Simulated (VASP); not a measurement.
Here is a VASP 6.6.1 calculation.

Contents of INCAR:

```
PREC = Accurate
ENCUT = 500
EDIFF = 1E-6
ISMEAR = 0
SIGMA = 0.02
LREAL = F
LASPH = T
NELM = 120
ALGO = Normal
ISIF = 2
LWAVE = F
LCHARG = F
GGA = PE
NBANDS = 15
GGA_COMPAT = F
```

The input KPOINTS:

```
regular mesh
0
Gamma
  6 6 6
```

POSCAR

```
CsCl
1.0
    0.0000000000      3.4286031000      3.4286031000
    3.3964866000     -0.0205335000      3.4491366000
    3.3410286000      3.3936786000      0.0349245000
Cs Cl
1 1
Direct
    0.0302182385      0.0000000000      0.0000000000
    0.4697817615      0.5000000000      0.5000000000
```

Potentials or basis: VASP PAW PBE potentials, release 64 (Cs_sv, Cl).

The run is started by

```bash
$ cat potpaw_PBE.64/Cs_sv/POTCAR potpaw_PBE.64/Cl/POTCAR > POTCAR
$ mpirun -np 1 vasp_std > vasp.out
```

Estimate the largest force.

0.401 eV/Å.

Estimate the pressure.

2.4 GPa.

Estimate the band gap on the k mesh.

5.08 eV (least direct gap 5.22 eV).

Forces on the atoms (eV/Å):
```
Cs   0.000 -0.283 -0.283
Cl   0.000  0.283  0.283
```

Caveat: the cell differs from its parent crystal (strained and its atoms moved); spin-orbit coupling is left out, which moves the levels of the heavy elements. A k mesh can miss the band edges.

The PBE single point behind this (2 atoms in its input) needed 2.2 min of wall time on one MPI rank of Intel Xeon 8259CL. The host was shared with other jobs.
